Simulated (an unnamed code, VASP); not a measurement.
**Two plane-wave programs on Rb**

```
CELL_PARAMETERS angstrom
-2.84635 2.84635 2.84635
2.84635 -2.84635 2.84635
2.84635 2.84635 -2.84635
ATOMIC_POSITIONS crystal
Rb 0.00000 0.00000 0.00000
```

Alike in both runs: task single point; functional r2SCAN; k mesh 10 × 10 × 10; occupations gaussian, width 0.05 eV; no spin polarisation.

|  | VASP | unnamed code |
| --- | --- | --- |
| version | VASP 6.6.1 | unnamed code |
| potentials or method | VASP PAW PBE potentials, release 64 (Rb_sv) | scalar-relativistic, plane waves, PAW |
| plane-wave cutoff (eV) | 550 | 600 |
| valence electrons in the cell | 9 | 9 |

|  | VASP | unnamed code | unnamed code less VASP |
| --- | --- | --- | --- |
| pressure (GPa) | 0.1 | 0.1 | 0.00 |

VASP's potentials were made for PBE, not for r2SCAN.

Time and hardware:

|  | VASP | unnamed code |
| --- | --- | --- |
| wall time | not given | 0.74 s |
| run on | 1 core | 8 threads |
| processor | Intel Xeon 8481C | not recorded |
| launch command | `mpirun -np 1 vasp_std > vasp.out` | `dft run input.yaml --threads 8 --pin off --max-ram 12288MiB --backend cpu --events-out ev --progress --plain --runs-dir out` |

Each time is that of a single run on a host shared with other jobs, which can slow it. A run may also have computed things that aren't shown. The unnamed code was a development build.
